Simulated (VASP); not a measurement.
Input of a VASP 6.6.1 run:

Contents of INCAR:

```
ALGO     = Normal         # electronic algorithm
EDIFF    = 1E-6           # SCF threshold, eV
ENCUT    = 500            # plane-wave cutoff, eV
GGA      = PS             # functional
GGA_COMPAT= False        
ISIF     = 2              # what is computed and relaxed
ISMEAR   = 0              # smearing method
LASPH    = True           # aspherical terms in the spheres
LCHARG   = False          # write CHGCAR
LREAL    = False          # projectors in reciprocal space
LWAVE    = False          # write WAVECAR
NBANDS   = 13             # bands
NELM     = 120            # most SCF steps
PREC     = Accurate       # precision mode
SIGMA    = 0.1            # smearing width, eV
```

The input KPOINTS:

```
k-points
0
Gamma
  22 22 22
```

Contents of POSCAR:

```
Pb
1.0
    0.0000000000      2.2871647743      2.2871647743
    2.2871647743      0.0000000000      2.2871647743
    2.2871647743      2.2871647743      0.0000000000
Pb
1
Direct
    0.0000000000      0.0000000000      0.0000000000
```

Potentials or basis: VASP PAW PBE potentials, release 64 (Pb_d).

Command:

```bash
$ cat potpaw_PBE.64/Pb_d/POTCAR > POTCAR
$ mpirun -np 1 vasp_std > vasp.out
```

Problem. What does it give for the band gap on the k mesh?

Solution. Zero (bands 7 and 8 overlap by 11.57 eV).

Problem. Predict the pressure.

Solution. 18.6 GPa.

Caveat: the cell stands under pressure; the PAW data sets were made with another functional, which shifts forces and pressure a little; spin-orbit coupling is left out, which moves the levels of the heavy elements.

Time and hardware: the PBEsol single point behind this took 85 s of wall time on one MPI rank of Intel Xeon 8259CL. The host was shared, so the time is rough.
